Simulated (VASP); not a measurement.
MgO: single point with PBE+D3(BJ)

MgO, a slab with vacuum:

```
Mg O
1.0
     3.29452    0.00000    0.00000
    -1.64726    2.85314    0.00000
     0.00000    0.00000   17.50000
Mg O
2 2
Direct
  0.33333 0.66667 0.25714
  0.33333 0.83333 0.50857
  0.66667 0.33333 0.25714
  0.66667 0.50000 0.50857
```

- Program: VASP 6.6.1
- Task: single point
- Functional: PBE
- Dispersion: D3(BJ)
- Potentials or basis: VASP PAW PBE potentials, release 64 (Mg, O)
- Cutoff: 520 eV
- k mesh: 9 × 9 × 1
- Occupations: gaussian, width 0.05 eV
- Spin: no spin polarisation
- Dipole correction: yes
- Further INCAR settings: ALGO = Normal; EDIFF = 1e-06; NBANDS = 16; NELMDL = -8

```json
{
  "Largest force": "0.053 eV/Å",
  "Band gap on the k mesh": "2.96 eV, indirect (least direct gap 3.34 eV)",
  "Dispersion energy per atom": "-0.101 eV"
}
```

Forces on the atoms (eV/Å):
```
Mg   0.006 -0.006  0.052
Mg  -0.003  0.008 -0.052
O    0.003 -0.008 -0.001
O   -0.006  0.006  0.001
```

Levels at points of the mesh, in eV from the valence-band top:
```csv
k point,band 5,band 6,band 7,band 8,band 9,band 10,band 11,band 12
"(0.00, 0.00, 0.00)",-0.38,-0.38,-0.38,-0.38,2.96,3.94,5.04,6.22
```

It took 110 s on 1 thread of AMD EPYC 7R43 64-Core Processor (Zen 3), on a shared host, peak memory 0.3 GiB.
